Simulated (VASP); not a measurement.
# Si10NO24 (a cell with a defect) in VASP: settings compared, part 2 of 2

VASP 6.6.1. The steps go on from the part before.

### 3 Single point, LDA, collinear spin

The input, INCAR:

```
SYSTEM = Si10NO24
  PREC = Accurate
  ENCUT = 520
  EDIFF = 1E-6
  ISMEAR = -1
  SIGMA = 0.01
  LREAL = Auto
  LASPH = .True.
  NELM = 200
  ALGO = Normal
  ISIF = 2
  LWAVE = .False.
  LCHARG = .False.
  ISPIN = 2
  MAGMOM = 0 0 0 0 0 0 0 0 0 0 0 0.01 0 0.04 0 0 0 0.59 0.06 0 0.44 0 0 0 0 0 0.44 0.01 0 0 0.01 0 0 0.02 0
  LORBIT = 11
  NUPDOWN = 2.0
  GGA = CA
  NELECT = 190.0
  NBANDS = 122
  GGA_COMPAT = .False.
```

The input, KPOINTS:

```
Automatic mesh
0
Gamma
  1 1 1
  0.25 0.25 0.25
```

The input, POSCAR:

```
Si10NO24
1.0
   -2.5104095144      4.3481568267      5.5092742089
    5.0208190287      0.0000000000      5.5092742089
    5.0208190287      8.6963136534      0.0000000000
Si N O
10 1 24
Direct
    0.4067723216      0.9135390641      0.0459742782
    0.0073412416     -0.0403054073      0.2816055926
    0.5129579142      0.5042925326      0.0062705879
    0.2111280172      0.5981206490      0.5091677889
    0.6015362721      0.0672795091      0.2002794023
    0.3533546986      0.9401554616      0.5266051956
    0.9232404002      0.4205587504      0.8060669654
   -0.0390456566      0.0255249181      0.7392990304
    0.0937977462      0.5944009989      0.9533292001
    0.5326090525      0.0757494832      0.7017793850
    0.9676491194      0.5088282017      0.2586193187
    0.1295914966      0.4088233002      0.2621473627
    0.5692241497      0.9751182702      0.0862878966
    0.0976569709      0.7475248841      0.3817233775
    0.5798320286      0.2999601346      0.1214891634
    0.1857335553      0.0007392291      0.1330320282
    0.8211594639      0.5333974205      0.3539133688
    0.3635772065      0.4159529316      0.4458251149
    0.8191380797      0.9643141865      0.2275741922
    0.4595987251      0.6747516895      0.0890037323
    0.9191659375      0.1297144953      0.3668483789
    0.4325261847      0.0309470294      0.3518078680
    0.9420015744      0.6300059605      0.1141703913
    0.0355303045      0.4254323515      0.9193326571
    0.5073998454      0.9410750193      0.6102296066
    0.0384565785      0.8102089978      0.8452537912
    0.4330941758      0.3065872863      0.6565027347
    0.1349392265      0.0670565219      0.5905647706
    0.6928138702      0.5324008711      0.8583677036
    0.3228034478      0.5201368328      0.9528272679
    0.7644821878      1.0263401623      0.7038485969
    0.3230403814      0.7224100023      0.5513754150
    0.9256883044      0.1948789956      0.8210471402
    0.4181929520     -0.0087866214      0.8734645079
    1.0226248042      0.5374803795      0.6443844793
```

Potentials or basis: VASP PAW LDA potentials, release 64 (Si, N, O).

Run with:

```console
cat potpaw_LDA.64/Si/POTCAR potpaw_LDA.64/N/POTCAR potpaw_LDA.64/O/POTCAR > POTCAR
mpirun -np 1 vasp_std > vasp.out
```

OUTCAR:

```text
SYSTEM = Si10NO24
   PREC = Accurate
   ENCUT = 520
   EDIFF = 1E-6
   ISMEAR = -1
   LREAL = Auto
   LASPH = .True.
   NELM = 200
   ISIF = 2
   ISPIN = 2
   LORBIT = 11
   NUPDOWN = 2.0
   GGA = CA
   NELECT = 190.0

 ion  position               nearest neighbor table
   1  0.407  0.914  0.046-  34 1.61  16 1.62  13 1.63  20 1.63   3 3.03   5 3.10   2 3.12
   2  0.007  0.960  0.282-  21 1.61  14 1.63  16 1.64  19 1.65   1 3.12
   3  0.513  0.504  0.006-  15 1.62  20 1.62  30 1.64  29 1.64   1 3.03   7 3.04
   4  0.211  0.598  0.509-  18 1.63  35 1.65  32 1.65  14 1.66   6 3.13
   5  0.602  0.067  0.200-  22 1.62  15 1.63  19 1.63  13 1.63   1 3.10
   6  0.353  0.940  0.527-  22 1.63  32 1.63  28 1.64  25 1.64   8 3.01  10 3.09   4 3.13
   7  0.923  0.421  0.806-  35 1.61  33 1.63  24 1.64  29 1.64   9 3.02   3 3.04   8 3.14
[... 530 lines left out ...]
      6.47727      6.11597      7.12630         0.016474     -0.112817      0.028662
[... 27 lines left out ...]
      8.31237      9.41429      7.76481        -0.101642      0.093321      0.221819
      5.87713      5.70215      3.08577        -0.151185      0.244354      0.099202
 -----------------------------------------------------------------------------------
    total drift:                               -0.003865      0.020220      0.004203

  FREE ENERGIE OF THE ION-ELECTRON SYSTEM (eV)
  ---------------------------------------------------
  free  energy   TOTEN  =      -283.9801014772 eV

  energy  without entropy=     -283.9749550065  energy(sigma->0) =     -283.97752824

 total charge

# of ion       s       p       d       tot
------------------------------------------
    1        0.650   1.008   0.000   1.658
    2        0.656   0.998   0.000   1.654
    3        0.644   0.992   0.000   1.637
    4        0.647   0.961   0.000   1.608
    5        0.640   0.988   0.000   1.627
    6        0.643   0.982   0.000   1.625
[... 27 lines left out ...]
   34        1.538   3.669   0.000   5.207
   35        1.534   3.669   0.000   5.203
--------------------------------------------------
tot         44.818  98.843   0.000 143.661

 magnetization (x)

# of ion       s       p       d       tot
------------------------------------------
    1       -0.000  -0.000   0.000  -0.000
    2       -0.003  -0.006   0.000  -0.009
    3       -0.000  -0.000   0.000  -0.000
    4       -0.004  -0.003   0.000  -0.008
    5       -0.000  -0.000   0.000  -0.000
    6       -0.000  -0.000   0.000  -0.000
[... 27 lines left out ...]
   34        0.001   0.022   0.000   0.023
   35       -0.000   0.002   0.000   0.002
--------------------------------------------------
tot          0.023   1.588   0.000   1.611
```

stdout:

```text
POSCAR found type information on POSCAR SiN O
 POSCAR found :  3 types and      35 ions
 scaLAPACK will be used
 LDA part: xc-table for (Slater(with rela. corr.)+CA(PZ))
 , standard interpolation
 POSCAR, INCAR and KPOINTS ok, starting setup
 FFT: planning ... GRIDC
 FFT: planning ... GRID_SOFT
 FFT: planning ... GRID
 WAVECAR not read
 entering main loop
 the old and the new charge density differ
 old charge density:   189.00000 new  190.00000
    0.474E+01
```

Wall time 7 min (1 thread of Oxide Virtual Turin-like, shared host); peak memory 0.47 GiB.

Results:

```
Free energy                                           : -283.9801 eV
Largest force                                         : 0.493 eV/Å
Net moment                                            : 2.00 μB per cell
Site moments                                          : Si -0.00, -0.01, +0.00 (each value once); N -0.00; O +0.01, +0.00, +0.04, +0.58, +0.06, +0.43, +0.02 (each value once) μB
Valence electrons inside the program's atomic spheres : Si 1.66, 1.65, 1.64, 1.61, 1.63, 1.62 (each value once); N 3.79; O 5.07, 5.21, 5.18, 5.20, 5.08, 4.90, 4.94, 5.05, 4.95, 5.19 (each value once)
```

Forces in eV/Å, atoms in the order of the input:
```
Si   0.052  0.039 -0.037
Si   0.284 -0.021  0.102
Si   0.017  0.050 -0.031
Si   0.227 -0.087 -0.023
Si  -0.044  0.018  0.044
Si   0.016 -0.113  0.029
Si   0.042  0.051 -0.031
Si  -0.029  0.024  0.002
Si   0.018  0.016 -0.024
Si  -0.227  0.159 -0.141
N    0.052 -0.210  0.095
O    0.042 -0.141  0.011
O    0.248 -0.007 -0.173
O   -0.024  0.163  0.085
O   -0.074 -0.219 -0.136
O   -0.242  0.231 -0.118
O   -0.181 -0.085  0.158
O    0.305  0.223 -0.081
O    0.139 -0.036  0.011
O   -0.081 -0.378  0.109
O   -0.485 -0.082 -0.039
O   -0.101  0.189  0.043
O   -0.317  0.282  0.020
O    0.166 -0.306  0.194
O    0.391 -0.151  0.017
O   -0.006 -0.054 -0.042
O   -0.170 -0.192 -0.164
O   -0.167  0.308 -0.198
O   -0.096  0.352 -0.138
O    0.254  0.122  0.035
O    0.199  0.038 -0.011
O    0.125 -0.295 -0.042
O   -0.082 -0.226  0.156
O   -0.102  0.093  0.222
O   -0.151  0.244  0.099
```

Caveat: the k points lie up to 0.92 Å⁻¹ apart, too coarse for converged energies, forces and pressures; the cell carries a net charge on a neutralising background, which shifts energy and pressure; the standard files for N, O and F lose accuracy on very short bonds; the total moment is fixed, so each spin has its own Fermi level and the state may be an excited one.
